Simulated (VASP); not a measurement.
Write the native input for VASP 6.6.1 that does the following.

| Quantity | Value |
| --- | --- |
| Task | single point |
| Functional | PBE |
| Potentials or basis | VASP PAW PBE potentials, release 64 (Pb_d, O) |
| Cutoff | 520 eV |
| k mesh | 6 × 6 × 6 |
| Occupations | gaussian, width 0.1 eV |
| Spin | no spin polarisation |
| Dipole correction | no |
| Further INCAR settings | ALGO = Normal; EDIFF = 1e-06; NBANDS = 35 |

The structure of Pb3O2 lies in POSCAR:

```
Pb3O2
1.0
    1.7630304871      1.0178861263      9.6034627153
   -1.7630304871      1.0178861263      9.6034627153
    0.0000000000     -2.0357722527      9.6034627153
Pb O
3 2
Direct
    0.0000000000      0.0000000000      0.0000000000
    0.2204282407      0.2204282407      0.2204282407
    0.7795717593      0.7795717593      0.7795717593
    0.3903834151      0.3903834151      0.3903834151
    0.6096165849      0.6096165849      0.6096165849
```

These files were run (other wordings do the same):

INCAR

```
  PREC = Accurate
  ENCUT = 520
  EDIFF = 1E-6
  ISMEAR = 0
  SIGMA = 0.1
  LREAL = F
  LASPH = T
  NELM = 80
  ALGO = Normal
  ISIF = 2
  LWAVE = F
  LCHARG = F
  GGA = PE
  NBANDS = 35
```

KPOINTS

```
regular mesh
0
Gamma
  6 6 6
```

Potentials or basis: VASP PAW PBE potentials, release 64 (Pb_d, O).

Run with:

```bash
$ cat potpaw_PBE.64/Pb_d/POTCAR potpaw_PBE.64/O/POTCAR > POTCAR
$ mpirun -np 1 vasp_std > vasp.out
```

It gave:

```
Pressure               : 0.1 GPa
Largest force          : 0.014 eV/Å
Band gap on the k mesh : zero (bands 27 and 28 overlap by 1.61 eV)
```

Caveat: spin-orbit coupling is left out, which moves the levels of the heavy elements.

It took 9.1 min on 1 thread of AMD EPYC 9R45 96-Core Processor (Zen 5), with other jobs on the host, peak memory 0.88 GiB.
